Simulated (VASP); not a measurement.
# Hf2ZrS6 (P-31m) in VASP: a series of runs

Hf2ZrS6 is run at these levels: PBE; tasks: single point.

Everything below comes from runs of VASP 6.6.1. Logs are shortened: lines on timing, memory, paths and dates and some standing lists are left out, and cuts for length are marked.

### Step 1. The cell of the first run

Symmetry: P-31m, No. 162, trigonal system. Conventional cell: a = 6.230 Å, b = 6.230 Å, c = 5.886 Å, α = 90.00°, β = 90.00°, γ = 120.00°. Within 3.3 Å of Zr (site symmetry -3m) lie 6 S at 2.50 Å. Hf (site symmetry 32) has 6 S at 2.50 Å within 3.3 Å. Within 3.3 Å of S (site symmetry m) lie 2 Hf at 2.50 Å and 1 Zr at 2.50 Å.

### Step 2. Single point, PBE

INCAR

```
PREC = Accurate
ENCUT = 520
EDIFF = 1E-6
ISMEAR = 0
SIGMA = 0.1
LREAL = F
LASPH = T
NELM = 60
ALGO = Normal
ISIF = 2
LWAVE = F
LCHARG = T
GGA = PE
LELF = T
LVHAR = T
NBANDS = 44
```

KPOINTS

```
regular mesh
0
Gamma
  3 3 4
```

POSCAR

```
Hf2ZrS6
1.0
    6.2298061800      0.0000000000      0.0000000000
   -3.1149030900      5.3951704100      0.0000000000
    0.0000000000      0.0000000000      5.8862571500
Zr Hf S
1 2 6
Direct
    0.0000000000      0.0000000000      0.0000000000
    0.3333333300      0.6666666700      0.0000000000
    0.6666666700      0.3333333300      0.0000000000
    0.6666666700      0.0000000000      0.7620900300
    0.3333333300      0.3333333300      0.7620900300
    0.0000000000      0.6666666700      0.7620900300
    0.3333333300      0.0000000000      0.2379099700
    0.0000000000      0.3333333300      0.2379099700
    0.6666666700      0.6666666700      0.2379099700
```

Potentials or basis: VASP PAW PBE potentials, release 64 (Zr_sv, Hf_pv, S).

Launch:

```
> cat potpaw_PBE.64/Zr_sv/POTCAR potpaw_PBE.64/Hf_pv/POTCAR potpaw_PBE.64/S/POTCAR > POTCAR
> mpirun -np 1 vasp_std > vasp.out
```

OUTCAR:

```text
PREC = Accurate
   ENCUT = 520
   EDIFF = 1E-6
   ISMEAR = 0
   LREAL = F
   LASPH = T
   NELM = 60
   ISIF = 2
   GGA = PE

 ion  position               nearest neighbor table
   1  0.000  0.000  0.000-   5 2.50   6 2.50   8 2.50   9 2.50   4 2.50   7 2.50   2 3.60   3 3.60
                             2 3.60   3 3.60   3 3.60   2 3.60
   2  0.333  0.667  0.000-   7 2.50   6 2.50   4 2.50   8 2.50   5 2.50   9 2.50   3 3.60   1 3.60
                             3 3.60   1 3.60   1 3.60   3 3.60
   3  0.667  0.333  0.000-   4 2.50   8 2.50   7 2.50   6 2.50   9 2.50   5 2.50   2 3.60   1 3.60
                             2 3.60   1 3.60   1 3.60   2 3.60
   4  0.667  0.000  0.762-   3 2.50   1 2.50   2 2.50
   5  0.333  0.333  0.762-   1 2.50   2 2.50   3 2.50
   6  0.000  0.667  0.762-   1 2.50   2 2.50   3 2.50
   7  0.333  0.000  0.238-   2 2.50   1 2.50   3 2.50
   8  0.000  0.333  0.238-   1 2.50   3 2.50   2 2.50
   9  0.667  0.667  0.238-   1 2.50   3 2.50   2 2.50

  LATTYP: Found a hexagonal cell.
 ALAT       =     6.2298061800
 C/A-ratio  =     0.9448539778

  Lattice vectors:

 A1 = (   6.2298061800,   0.0000000000,   0.0000000000)
 A2 = (  -3.1149030900,   5.3951704100,   0.0000000000)
 A3 = (   0.0000000000,   0.0000000000,   5.8862571500)

Analysis of symmetry for initial positions (statically):
=====================================================================
 Subroutine PRICEL returns:
 Original cell was already a primitive cell.

 Routine SETGRP: Setting up the symmetry group for a
 hexagonal supercell.

 Subroutine GETGRP returns: Found 12 space group operations
 (whereof 12 operations were pure point group operations)
 out of a pool of 24 trial point group operations.

The static configuration has the point symmetry D_3d.

Analysis of symmetry for dynamics (positions and initial velocities):
=====================================================================
 Subroutine PRICEL returns:
 Original cell was already a primitive cell.

 Routine SETGRP: Setting up the symmetry group for a
 hexagonal supercell.

 Subroutine GETGRP returns: Found 12 space group operations
 (whereof 12 operations were pure point group operations)
 out of a pool of 24 trial point group operations.

The dynamic configuration has the point symmetry D_3d.

 Subroutine INISYM returns: Found 12 space group operations
 (whereof 12 operations are pure point group operations),
 and found     1 'primitive' translations

----------------------------------------------------------------------------------------

                                     Primitive cell

  volume of cell :     197.8422

  direct lattice vectors                    reciprocal lattice vectors
     6.229806180  0.000000000  0.000000000     0.160518638  0.092675479  0.000000000
    -3.114903090  5.395170410  0.000000000     0.000000000  0.185350957  0.000000000
     0.000000000  0.000000000  5.886257150     0.000000000  0.000000000  0.169887243

  length of vectors
     6.229806180  6.229806178  5.886257150     0.185350957  0.185350957  0.169887243

  position of ions in fractional coordinates (direct lattice)
     0.000000000  0.000000000  0.000000000
     0.333333330  0.666666670  0.000000000
     0.666666670  0.333333330  0.000000000
     0.666666670  0.000000000  0.762090030
     0.333333330  0.333333330  0.762090030
     0.000000000  0.666666670  0.762090030
     0.333333330  0.000000000  0.237909970
     0.000000000  0.333333330  0.237909970
     0.666666670  0.666666670  0.237909970

  ion indices of the primitive-cell ions
   primitive index   ion index
                 1           1
                 2           2
                 3           3
                 4           4
                 5           5
                 6           6
                 7           7
                 8           8
                 9           9

----------------------------------------------------------------------------------------

 KPOINTS: regular mesh

Automatic generation of k-mesh.
 Grid dimensions read from file:
 generate k-points for:    3    3    4

 Generating k-lattice:

  Cartesian coordinates                     Fractional coordinates (reciprocal lattice)
     0.053506213  0.030891826  0.000000000     0.333333333  0.000000000  0.000000000
     0.000000000  0.061783652  0.000000000     0.000000000  0.333333333  0.000000000
     0.000000000  0.000000000  0.042471811     0.000000000  0.000000000  0.250000000

  Length of vectors
     0.061783652  0.061783652  0.042471811

  Shift w.r.t. Gamma in fractional coordinates (k-lattice)
     0.000000000  0.000000000  0.000000000

 Subroutine IBZKPT returns following result:
 ===========================================

 Found     10 irreducible k-points:

 Following reciprocal coordinates:
            Coordinates               Weight
  0.000000  0.000000  0.000000      1.000000
  0.333333  0.000000  0.000000      6.000000
  0.333333  0.333333  0.000000      2.000000
  0.000000  0.000000  0.250000      2.000000
  0.333333  0.000000  0.250000     12.000000
  0.333333  0.333333  0.250000      2.000000
 -0.333333 -0.333333  0.250000      2.000000
  0.000000  0.000000  0.500000      1.000000
  0.333333  0.000000  0.500000      6.000000
  0.333333  0.333333  0.500000      2.000000
   k-points           NKPTS =     10   k-points in BZ     NKDIM =     10   number of bands    NBANDS=     44
   number of dos      NEDOS =    301   number of ions     NIONS =      9
   total plane-waves  NPLWV = 110592
   dimension x,y,z NGX =    48 NGY =   48 NGZ =   48
   dimension x,y,z NGXF=    96 NGYF=   96 NGZF=   96
   ions per type =               1   2   6
   NGX,Y,Z   is equivalent  to a cutoff of  12.81, 12.81, 13.56 a.u.
   NGXF,Y,Z  is equivalent  to a cutoff of  25.62, 25.62, 27.11 a.u.
 SYSTEM =  unknown system
   PREC   = accura    normal or accurate (medium, high low for compatibility)
   ISTART =      0    job   : 0-new  1-cont  2-samecut
   ICHARG =      2    charge: 1-file 2-atom 10-const
   ISPIN  =      1    spin polarized calculation?
   LNONCOLLINEAR =      F non collinear calculations
   LSORBIT =      F    spin-orbit coupling
   LASPH  =      T    aspherical Exc in radial PAW
   ENCUT  =  520.0 eV  38.22 Ry    6.18 a.u.  11.58 11.58 10.94*2*pi/ulx,y,z
   NELM   =     60;   NELMIN=  2; NELMDL= -5     # of ELM steps
   EDIFF  = 0.1E-05   stopping-criterion for ELM
   LREAL  =      F    real-space projection
   EDIFFG = 0.1E-04   stopping-criterion for IOM
   NSW    =      0    number of steps for IOM
   IBRION =     -1    ionic relax: 0-MD 1-quasi-New 2-CG
   NFREE  =      0    steps in history (QN), initial steepest desc. (CG)
   ISIF   =      2    stress and relaxation
   ISYM   =      2    0-nonsym 1-usesym 2-fastsym
   POTIM  = 0.5000    time-step for ionic-motion
   TEBEG  =    0.0;   TEEND  =   0.0 temperature during run
   PSTRESS=    0.0 pullay stress
   NELECT =      68.0000    total number of electrons
   NUPDOWN=      -1.0000    fix difference up-down
   EMIN   =  10.00;   EMAX   =-10.00  energy-range for DOS
   EFERMI =   0.00;   METHOD = LEGACY
   ISMEAR =     0;   SIGMA  =   0.10  broadening in eV -4-tet -1-fermi 0-gaus
   EFERMI_NEDOS =   21; number of points for ismear=-14 and -15
   IALGO  =     38    algorithm
   IMIX   =      4    mixing-type and parameters
     AMIX     =   0.40;   BMIX     =  1.00
     AMIX_MAG =   1.60;   BMIX_MAG =  1.00
  volume/ion in A,a.u.               =      21.98       148.35
  Fermi-wavevector in a.u.,A,eV,Ry     =   1.146757  2.167057 17.892371  1.315052
  Thomas-Fermi vector in A             =   2.283440
   LORBIT       =      0    0 simple, 1 ext, 2 COOP (PROOUT), +10 PAW based schemes
   GGA     = PE    functional components
   LHFCALC =     F    Hartree Fock is set to
   AEXX    =    0.0000 exact exchange contribution
   IVDW    =     0    specifies the selected vdW correction
   LEPSILON=     F    determine dielectric tensor
   LRPA    =     F    only Hartree local field effects (RPA)
 non-spin polarized calculation
 Gauss-broadening in eV      SIGMA  =   0.10
  energy-cutoff  :      520.00
  volume of cell :      197.84
 maximum number of plane-waves:      5344
 NGX is ok and might be reduce to    48

 number of electron      67.9999993 magnetization

 Free energy of the ion-electron system (eV)
  ---------------------------------------------------
  ext. energy  EPLUGINS =         0.00000000
  ---------------------------------------------------
  free energy    TOTEN  =       -66.94828079 eV

  energy without entropy =      -66.94828079  energy(sigma->0) =      -66.94828079

 E-fermi :   4.2907     XC(G=0):  -9.6716

 val. band max:        3.8307207448   @ k =   0.0000   0.0000   0.0000
 cond. band min:       5.1181346079   @ k =   0.3333   0.3333   0.5000
 fundamental gap:      1.2874138632
 Fermi energy:         4.2906760559

 k-point     1 :       0.0000    0.0000    0.0000
  band No.  band energies     occupation
      1     -44.8662      2.00000
      2     -26.7239      2.00000
      3     -26.7239      2.00000
      4     -26.6842      2.00000
      5     -26.6504      2.00000
      6     -26.6230      2.00000
[... 36 lines left out ...]
     43       7.7435      0.00000
     44       9.2432      0.00000

 k-point     2 :       0.3333    0.0000    0.0000
  band No.  band energies     occupation
      1     -44.8662      2.00000
      2     -26.7327      2.00000
      3     -26.7078      2.00000
      4     -26.6770      2.00000
      5     -26.6576      2.00000
      6     -26.6386      2.00000
[... 36 lines left out ...]
     43       7.9871      0.00000
     44       8.8662      0.00000

 k-point     3 :       0.3333    0.3333    0.0000
  band No.  band energies     occupation
      1     -44.8662      2.00000
      2     -26.7377      2.00000
      3     -26.6763      2.00000
      4     -26.6763      2.00000
      5     -26.6652      2.00000
      6     -26.6652      2.00000
[... 36 lines left out ...]
     43       7.8723      0.00000
     44       9.6249      0.00000

 k-point     4 :       0.0000    0.0000    0.2500
  band No.  band energies     occupation
      1     -44.8662      2.00000
      2     -26.7238      2.00000
      3     -26.7238      2.00000
      4     -26.6843      2.00000
      5     -26.6505      2.00000
      6     -26.6230      2.00000
[... 36 lines left out ...]
     43       7.5539      0.00000
     44       9.4649      0.00000

 k-point     5 :       0.3333    0.0000    0.2500
  band No.  band energies     occupation
      1     -44.8662      2.00000
      2     -26.7326      2.00000
      3     -26.7078      2.00000
      4     -26.6771      2.00000
      5     -26.6576      2.00000
      6     -26.6385      2.00000
[... 36 lines left out ...]
     43       7.9940      0.00000
     44       8.9187      0.00000

 k-point     6 :       0.3333    0.3333    0.2500
  band No.  band energies     occupation
      1     -44.8662      2.00000
      2     -26.7377      2.00000
      3     -26.6763      2.00000
      4     -26.6763      2.00000
      5     -26.6652      2.00000
      6     -26.6652      2.00000
[... 36 lines left out ...]
     43       7.7819      0.00000
     44       9.7450      0.00000

 k-point     7 :      -0.3333   -0.3333    0.2500
  band No.  band energies     occupation
      1     -44.8662      2.00000
      2     -26.7377      2.00000
      3     -26.6763      2.00000
      4     -26.6763      2.00000
      5     -26.6653      2.00000
      6     -26.6653      2.00000
[... 36 lines left out ...]
     43       8.0210      0.00000
     44       9.1886      0.00000

 k-point     8 :       0.0000    0.0000    0.5000
  band No.  band energies     occupation
      1     -44.8662      2.00000
      2     -26.7238      2.00000
      3     -26.7238      2.00000
      4     -26.6844      2.00000
      5     -26.6505      2.00000
      6     -26.6229      2.00000
[... 36 lines left out ...]
     43       7.3941      0.00000
     44       9.6765      0.00000

 k-point     9 :       0.3333    0.0000    0.5000
  band No.  band energies     occupation
      1     -44.8662      2.00000
      2     -26.7326      2.00000
      3     -26.7078      2.00000
      4     -26.6772      2.00000
      5     -26.6577      2.00000
      6     -26.6385      2.00000
[... 36 lines left out ...]
     43       8.0282      0.00000
     44       8.8139      0.00000

 k-point    10 :       0.3333    0.3333    0.5000
  band No.  band energies     occupation
      1     -44.8662      2.00000
      2     -26.7376      2.00000
      3     -26.6763      2.00000
      4     -26.6763      2.00000
      5     -26.6653      2.00000
      6     -26.6653      2.00000
[... 36 lines left out ...]
     43       7.8883      0.00000
     44       9.3486      0.00000

------------------------ aborting loop because EDIFF is reached ----------------------------------------

  FORCE on cell =-STRESS in cart. coord.  units (eV):
  Direction    XX          YY          ZZ          XY          YZ          ZX
  --------------------------------------------------------------------------------------
  -------------------------------------------------------------------------------------
  Total        8.2659831      8.2659831      8.9054042      0.0000000      0.0000000      0.0000000
  in kB       66.9400700     66.9400699     72.1182673      0.0000000      0.0000000      0.0000000
  external PRESSURE =      68.6661358 kB  Pullay stress =       0.0000000 kB

 VOLUME and BASIS-vectors are now :
 -----------------------------------------------------------------------------
  energy-cutoff  :      520.00
  volume of cell :      197.84
      direct lattice vectors                 reciprocal lattice vectors
     6.229806180  0.000000000  0.000000000     0.160518638  0.092675479  0.000000000
    -3.114903090  5.395170410  0.000000000     0.000000000  0.185350957  0.000000000
     0.000000000  0.000000000  5.886257150     0.000000000  0.000000000  0.169887243

 POSITION                                       TOTAL-FORCE (eV/Angst)
 -----------------------------------------------------------------------------------
      0.00000      0.00000      0.00000         0.000000     -0.000000      0.000000
     -0.00000      3.59678      0.00000        -0.000000     -0.000000      0.000000
      3.11490      1.79839      0.00000        -0.000000     -0.000000      0.000000
      4.15320      0.00000      4.48586        -0.218109     -0.000000     -0.847926
      1.03830      1.79839      4.48586         0.109055      0.188888     -0.847926
     -2.07660      3.59678      4.48586         0.109055     -0.188888     -0.847926
      2.07660      0.00000      1.40040         0.218109     -0.000000      0.847926
     -1.03830      1.79839      1.40040        -0.109055      0.188888      0.847926
      2.07660      3.59678      1.40040        -0.109055     -0.188888      0.847926
 -----------------------------------------------------------------------------------
    total drift:                               -0.000000      0.000000     -0.000000

  FREE ENERGIE OF THE ION-ELECTRON SYSTEM (eV)
  ---------------------------------------------------
  free  energy   TOTEN  =       -66.9482807887 eV

  energy  without entropy=      -66.9482807887  energy(sigma->0) =      -66.94828079
```

Wall time 51 s (1 thread of Intel Xeon 6975P-C (Granite Rapids), shared host); peak memory 0.36 GiB.

What came out:

```yaml
Free_energy: -66.9483 eV
Pressure: 6.9 GPa
Largest_force: 0.876 eV/Å
Band_gap_on_the_k_mesh: 1.29 eV (least direct gap 1.81 eV)
```

Forces in eV/Å, atoms in the order of the input:
```
Zr   0.000  0.000  0.000
Hf   0.000  0.000  0.000
Hf   0.000  0.000  0.000
S   -0.218  0.000 -0.848
S    0.109  0.189 -0.848
S    0.109 -0.189 -0.848
S    0.218  0.000  0.848
S   -0.109  0.189  0.848
S   -0.109 -0.189  0.848
```

Levels at points of the mesh, in eV from the valence-band top:
| k point | band 31 | band 32 | band 33 | band 34 | band 35 | band 36 | band 37 | band 38 |
| --- | --- | --- | --- | --- | --- | --- | --- | --- |
| (0.00, 0.00, 0.00) | -1.48 | -0.02 | -0.02 | 0.00 | 1.89 | 1.89 | 2.29 | 2.62 |
| (0.00, 0.00, 0.50) | -1.79 | -1.72 | -0.13 | -0.13 | 1.85 | 1.85 | 2.47 | 2.83 |

Caveat: the cell stands under pressure; spin-orbit coupling is left out, which moves the levels of the heavy elements; this functional lacks dispersion, which binds layers or chains, so the pressure and a relaxed spacing across them are unreliable.

### Step 3. Single point, PBE

This run uses another cell than the first one, of 25.35 Å³/atom.

INCAR

```
SYSTEM = Hf2ZrS6
PREC     = Accurate       ! precision mode
ENCUT    = 520            ! plane-wave cutoff, eV
EDIFF    = 1E-6           ! SCF threshold, eV
ISMEAR   = 0              ! smearing method
SIGMA    = 0.1            ! smearing width, eV
LREAL    = .FALSE.        ! projectors in reciprocal space
LASPH    = .TRUE.         ! aspherical terms in the spheres
NELM     = 80             ! most SCF steps
ALGO     = Normal         ! electronic algorithm
ISIF     = 2              ! what is computed and relaxed
LWAVE    = .FALSE.        ! write WAVECAR
LCHARG   = .TRUE.         ! write CHGCAR
GGA      = PE             ! functional
LELF     = .TRUE.         ! ELF
LVHAR    = .TRUE.       
NBANDS   = 44             ! bands
```

KPOINTS

```
regular mesh
0
G
  3 3 4
  0 0 0
```

POSCAR

```
Hf2ZrS6
1.0
    6.3478361142      0.0000000000      0.0000000000
   -3.1739180571      5.4973873340      0.0000000000
    0.0000000000      0.0000000000      6.5387393460
Zr Hf S
1 2 6
Direct
    0.0000000000      0.0000000000      0.0000000000
    0.3333333333      0.6666666667      0.0000000000
    0.6666666667      0.3333333333      0.0000000000
    0.6643079340      0.0000000000      0.7790288345
    0.3356920660      0.3356920660      0.7790288345
    0.0000000000      0.6643079340      0.7790288345
    0.3356920660      0.0000000000      0.2209711655
    0.0000000000      0.3356920660      0.2209711655
    0.6643079340      0.6643079340      0.2209711655
```

Potentials or basis: VASP PAW PBE potentials, release 64 (Zr_sv, Hf_pv, S).

Launch:

```
> cat potpaw_PBE.64/Zr_sv/POTCAR potpaw_PBE.64/Hf_pv/POTCAR potpaw_PBE.64/S/POTCAR > POTCAR
> mpirun -np 1 vasp_std > vasp.out
```

Wall time 55 s (1 thread of Intel Xeon 6975P-C (Granite Rapids), shared host); peak memory 0.37 GiB.

Results (log left out):

- Free energy: -67.2956 eV
- Pressure: -0.3 GPa
- Largest force: 0.047 eV/Å
- Band gap on the k mesh: 1.33 eV (least direct gap 1.89 eV)

Forces on the atoms (eV/Å):
```
Zr   0.000  0.000  0.000
Hf   0.000  0.000  0.000
Hf   0.000  0.000  0.000
S   -0.032  0.000  0.034
S    0.016  0.028  0.034
S    0.016 -0.028  0.034
S    0.032  0.000 -0.034
S   -0.016  0.028 -0.034
S   -0.016 -0.028 -0.034
```

Stress tensor (GPa, compression positive):
```
-0.40  0.00  0.00
 0.00 -0.40  0.00
 0.00  0.00 -0.10
```

Levels at points of the mesh, in eV from the valence-band top:
```csv
k point,band 32,band 33,band 34,band 35,band 36,band 37
"(0.00, 0.00, 0.00)",-0.31,0.00,0.00,1.91,1.91,2.28
"(0.00, 0.00, 0.50)",-1.27,-0.03,-0.03,1.90,1.90,2.38
```

Caveat: spin-orbit coupling is left out, which moves the levels of the heavy elements; this functional lacks dispersion, which binds layers or chains, so the pressure and a relaxed spacing across them are unreliable.
